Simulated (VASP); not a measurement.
# NiAu (R-3m) in VASP: electric field gradients with PBEsol

Aim: the electric field gradients of NiAu with PBEsol.

All numbers are computed with VASP 6.6.1; they aren't measurements. Logs are shortened: lines on timing, memory, paths and dates and some standing lists are left out, and cuts for length are marked.

## 1. The cell of the first run

It takes space group R-3m (No. 166, trigonal). Conventional cell: a = 2.766 Å, b = 2.766 Å, c = 12.647 Å, α = 90.00°, β = 90.00°, γ = 120.00°. Within 3.5 Å of Ni (site symmetry -3m) lie 6 Au at 2.64 Å and 6 Ni at 2.77 Å. Within 3.5 Å of Au (site symmetry -3m) lie 6 Ni at 2.64 Å and 6 Au at 2.77 Å.

## 2. Electric field gradients, PBEsol

INCAR reads:

```
SYSTEM = NiAu
  PREC = Accurate
  ENCUT = 510
  EDIFF = 1E-8
  ISMEAR = -1
  SIGMA = 0.15
  LREAL = .False.
  LASPH = .True.
  NELM = 120
  ALGO = Normal
  ISIF = 2
  LWAVE = .False.
  LCHARG = .False.
  GGA = PS
  LEFG = .True.
  NBANDS = 26
  GGA_COMPAT = .False.
```

KPOINTS reads:

```
regular mesh
0
Gamma
  18 18 18
  0 0 0
```

POSCAR reads:

```
NiAu
1.0
    1.3830028161      0.7984770480      4.2156384629
   -1.3830028161      0.7984770480      4.2156384629
    0.0000000000     -1.5969540964      4.2156384629
Ni Au
1 1
Direct
    0.5000000000      0.5000000000      0.5000000000
    0.0000000000      0.0000000000      0.0000000000
```

Potentials or basis: VASP PAW PBE potentials, release 64 (Ni_sv_GW, Au_sv_GW).

Command:

```bash
cat potpaw_PBE.64/Ni_sv_GW/POTCAR potpaw_PBE.64/Au_sv_GW/POTCAR > POTCAR
mpirun -np 1 vasp_std > vasp.out
```

OUTCAR:

```text
SYSTEM = NiAu
   PREC = Accurate
   ENCUT = 510
   EDIFF = 1E-8
   ISMEAR = -1
   LREAL = .False.
   LASPH = .True.
   NELM = 120
   ISIF = 2
   GGA = PS

 ion  position               nearest neighbor table
   1  0.500  0.500  0.500-   2 2.64   2 2.64   2 2.64   2 2.64   2 2.64   2 2.64
   2  0.000  0.000  0.000-   1 2.64   1 2.64   1 2.64   1 2.64   1 2.64   1 2.64

  LATTYP: Found a trigonal (rhomboedric) cell.
 ALAT       =     4.5079784866
 COS(alpha) =     0.8117597656

  Lattice vectors:

 A1 = (   1.3830028161,   0.7984770480,   4.2156384629)
 A2 = (  -1.3830028161,   0.7984770480,   4.2156384629)
 A3 = (   0.0000000000,  -1.5969540964,   4.2156384629)

Analysis of symmetry for initial positions (statically):
=====================================================================
 Subroutine PRICEL returns:
 Original cell was already a primitive cell.

 Routine SETGRP: Setting up the symmetry group for a
 trigonal (rhombohedral) supercell.

 Subroutine GETGRP returns: Found 12 space group operations
 (whereof 12 operations were pure point group operations)
 out of a pool of 12 trial point group operations.

The static configuration has the point symmetry D_3d.

Analysis of symmetry for dynamics (positions and initial velocities):
=====================================================================
 Subroutine PRICEL returns:
 Original cell was already a primitive cell.

 Routine SETGRP: Setting up the symmetry group for a
 trigonal (rhombohedral) supercell.

 Subroutine GETGRP returns: Found 12 space group operations
 (whereof 12 operations were pure point group operations)
 out of a pool of 12 trial point group operations.

The dynamic configuration has the point symmetry D_3d.

 Subroutine INISYM returns: Found 12 space group operations
 (whereof 12 operations are pure point group operations),
 and found     1 'primitive' translations

----------------------------------------------------------------------------------------

                                     Primitive cell

  volume of cell :      27.9319

  direct lattice vectors                    reciprocal lattice vectors
     1.383002816  0.798477048  4.215638463     0.361532163  0.208730692  0.079070664
    -1.383002816  0.798477048  4.215638463    -0.361532163  0.208730692  0.079070664
     0.000000000 -1.596954096  4.215638463     0.000000000 -0.417461384  0.079070664

  length of vectors
     4.507978487  4.507978487  4.507978487     0.424883721  0.424883721  0.424883721

  position of ions in fractional coordinates (direct lattice)
     0.500000000  0.500000000  0.500000000
     0.000000000  0.000000000  0.000000000

  ion indices of the primitive-cell ions
   primitive index   ion index
                 1           1
                 2           2

----------------------------------------------------------------------------------------

 KPOINTS: regular mesh

Automatic generation of k-mesh.
 Grid dimensions read from file:
 generate k-points for:   18   18   18

 Generating k-lattice:

  Cartesian coordinates                     Fractional coordinates (reciprocal lattice)
     0.020085120  0.011596150  0.004392815     0.055555556  0.000000000  0.000000000
    -0.020085120  0.011596150  0.004392815     0.000000000  0.055555556  0.000000000
     0.000000000 -0.023192299  0.004392815     0.000000000  0.000000000  0.055555556

  Length of vectors
     0.023604651  0.023604651  0.023604651

  Shift w.r.t. Gamma in fractional coordinates (k-lattice)
     0.000000000  0.000000000  0.000000000

 Subroutine IBZKPT returns following result:
 ===========================================

 Found    580 irreducible k-points:

 Following reciprocal coordinates:
            Coordinates               Weight
  0.000000  0.000000  0.000000      1.000000
  0.055556  0.000000  0.000000      6.000000
  0.111111  0.000000  0.000000      6.000000
  0.166667  0.000000  0.000000      6.000000
  0.222222  0.000000  0.000000      6.000000
  0.277778  0.000000  0.000000      6.000000
[... 16 lines left out ...]
 -0.277778  0.055556 -0.000000     12.000000
 -0.222222  0.055556 -0.000000     12.000000
 [... further k-points ...]
   k-points           NKPTS =    580   k-points in BZ     NKDIM =    580   number of bands    NBANDS=     26
   number of dos      NEDOS =    301   number of ions     NIONS =      2
   total plane-waves  NPLWV =  46656
   dimension x,y,z NGX =    36 NGY =   36 NGZ =   36
   dimension x,y,z NGXF=    72 NGYF=   72 NGZF=   72
   ions per type =               1   1
   NGX,Y,Z   is equivalent  to a cutoff of  13.28, 13.28, 13.28 a.u.
   NGXF,Y,Z  is equivalent  to a cutoff of  26.55, 26.55, 26.55 a.u.
 SYSTEM =  NiAu
   PREC   = accura    normal or accurate (medium, high low for compatibility)
   ISTART =      0    job   : 0-new  1-cont  2-samecut
   ICHARG =      2    charge: 1-file 2-atom 10-const
   ISPIN  =      1    spin polarized calculation?
   LNONCOLLINEAR =      F non collinear calculations
   LSORBIT =      F    spin-orbit coupling
   LASPH  =      T    aspherical Exc in radial PAW
   ENCUT  =  510.0 eV  37.48 Ry    6.12 a.u.   8.30  8.30  8.30*2*pi/ulx,y,z
   NELM   =    120;   NELMIN=  2; NELMDL= -5     # of ELM steps
   EDIFF  = 0.1E-07   stopping-criterion for ELM
   LREAL  =      F    real-space projection
   EDIFFG = 0.1E-06   stopping-criterion for IOM
   NSW    =      0    number of steps for IOM
   IBRION =     -1    ionic relax: 0-MD 1-quasi-New 2-CG
   NFREE  =      0    steps in history (QN), initial steepest desc. (CG)
   ISIF   =      2    stress and relaxation
   ISYM   =      2    0-nonsym 1-usesym 2-fastsym
   POTIM  = 0.5000    time-step for ionic-motion
   TEBEG  =    0.0;   TEEND  =   0.0 temperature during run
   PSTRESS=    0.0 pullay stress
   NELECT =      37.0000    total number of electrons
   NUPDOWN=      -1.0000    fix difference up-down
   EMIN   =  10.00;   EMAX   =-10.00  energy-range for DOS
   EFERMI =   0.00;   METHOD = LEGACY
   ISMEAR =    -1;   SIGMA  =   0.15  broadening in eV -4-tet -1-fermi 0-gaus
   EFERMI_NEDOS =   21; number of points for ismear=-14 and -15
   IALGO  =     38    algorithm
   IMIX   =      4    mixing-type and parameters
     AMIX     =   0.40;   BMIX     =  1.00
     AMIX_MAG =   1.60;   BMIX_MAG =  1.00
  volume/ion in A,a.u.               =      13.97        94.25
  Fermi-wavevector in a.u.,A,eV,Ry     =   1.797941  3.397615 43.982068  3.232591
  Thomas-Fermi vector in A             =   2.859181
   LORBIT       =      0    0 simple, 1 ext, 2 COOP (PROOUT), +10 PAW based schemes
   GGA     = PS    functional components
   LHFCALC =     F    Hartree Fock is set to
   AEXX    =    0.0000 exact exchange contribution
   IVDW    =     0    specifies the selected vdW correction
   LEPSILON=     F    determine dielectric tensor
   LRPA    =     F    only Hartree local field effects (RPA)
 non-spin polarized calculation
  energy-cutoff  :      510.00
  volume of cell :       27.93
 maximum number of plane-waves:       748
 NGX is ok and might be reduce to    36

 number of electron      36.9999991 magnetization

 Free energy of the ion-electron system (eV)
  ---------------------------------------------------
  ext. energy  EPLUGINS =         0.00000000
  ---------------------------------------------------
  free energy    TOTEN  =       -10.11624345 eV

  energy without entropy =       -9.93314799  energy(sigma->0) =      -10.02469572

 E-fermi :   8.2419     XC(G=0): -13.7173

 val. band max:        8.2288279679   @ k =  -0.2778  -0.3889   0.0556
 cond. band min:       8.2432729490   @ k =  -0.3889   0.4444   0.2222
 fundamental gap:      0.0144449811
 Fermi energy:         8.2418621670

 k-point     1 :       0.0000    0.0000    0.0000
  band No.  band energies     occupation
      1     -97.7822      2.00000
      2     -94.0410      2.00000
      3     -54.6353      2.00000
      4     -54.5678      2.00000
      5     -54.5678      2.00000
      6     -49.0601      2.00000
[... 18 lines left out ...]
     25      26.5773      0.00000
     26      29.8627      0.00000
[... 644 lines left out ...]
      4     -54.5947      2.00000
      5     -54.5753      2.00000
      6     -49.0494      2.00000
[... 18 lines left out ...]
     25      25.1655      0.00000
     26      26.7185      0.00000

 [... further k-points ...]

------------------------ aborting loop because EDIFF is reached ----------------------------------------

  FORCE on cell =-STRESS in cart. coord.  units (eV):
  Direction    XX          YY          ZZ          XY          YZ          ZX
  --------------------------------------------------------------------------------------
  -------------------------------------------------------------------------------------
  Total       -0.3717745     -0.3717745     -0.3654567      0.0000000      0.0000000      0.0000000
  in kB      -21.3250503    -21.3250503    -20.9626619      0.0000000      0.0000000      0.0000000
  external PRESSURE =     -21.2042542 kB  Pullay stress =       0.0000000 kB

 VOLUME and BASIS-vectors are now :
 -----------------------------------------------------------------------------
  energy-cutoff  :      510.00
  volume of cell :       27.93
      direct lattice vectors                 reciprocal lattice vectors
     1.383002816  0.798477048  4.215638463     0.361532163  0.208730692  0.079070664
    -1.383002816  0.798477048  4.215638463    -0.361532163  0.208730692  0.079070664
     0.000000000 -1.596954096  4.215638463     0.000000000 -0.417461384  0.079070664

 POSITION                                       TOTAL-FORCE (eV/Angst)
 -----------------------------------------------------------------------------------
      0.00000     -0.00000      6.32346        -0.000000     -0.000000     -0.000000
      0.00000      0.00000      0.00000         0.000000      0.000000      0.000000
 -----------------------------------------------------------------------------------
    total drift:                                0.000000     -0.000000      0.000000

  FREE ENERGIE OF THE ION-ELECTRON SYSTEM (eV)
  ---------------------------------------------------
  free  energy   TOTEN  =       -10.1162434464 eV

  energy  without entropy=       -9.9331479883  energy(sigma->0) =      -10.02469572

 Electric field gradients (V/A^2)
---------------------------------------------------------------------
 ion       V_xx      V_yy      V_zz      V_xy      V_xz      V_yz
---------------------------------------------------------------------
   1       7.569     7.569   -15.137     0.000     0.000     0.000
   2      -9.684    -9.684    19.369     0.000    -0.000     0.000
---------------------------------------------------------------------

 Electric field gradients after diagonalization (V/A^2)
 (convention: |V_zz| > |V_xx| > |V_yy|)
----------------------------------------------------------------------
 ion       V_xx      V_yy      V_zz     asymmetry (V_yy - V_xx)/ V_zz
----------------------------------------------------------------------
   1       7.569     7.569   -15.137       0.000
   2      -9.684    -9.684    19.369       0.000
----------------------------------------------------------------------

           NMR quadrupolar parameters

 Cq : quadrupolar parameter    Cq=e*Q*V_zz/h
 eta: asymmetry parameters     (V_yy - V_xx)/ V_zz
 Q  : nuclear electric quadrupole moment in mb (millibarn)
----------------------------------------------------------------------
 ion       Cq(MHz)       eta       Q (mb)
----------------------------------------------------------------------
   1      -0.037       0.000       1.000
   2       0.047       0.000       1.000
----------------------------------------------------------------------
```

It took 26 min on 1 thread of Intel Xeon Platinum 8259CL at 2.50GHz (Skylake/Cascade Lake), shared host; peak memory 0.63 GiB.

Results:

* Free energy: -10.1162 eV
* Pressure: -2.1 GPa
* Band gap on the k mesh: zero (an odd number of electrons rules out a gap without spin polarisation)
* Largest electric field gradient by atom: Ni -15.1; Au +19.4 V/Å²

Electric field gradients, principal values (V/Å²):
```csv
atom,least,middle,greatest (by size)
1 Ni,7.569,7.569,-15.137
2 Au,-9.684,-9.684,19.369
```

Caveat: without QUAD_EFG the Cq values of the log hold for a quadrupole moment of 1 mb, not for the nuclei; the PAW data sets were made with another functional, which shifts forces and pressure a little; spin-orbit coupling is left out, which moves the levels of the heavy elements.
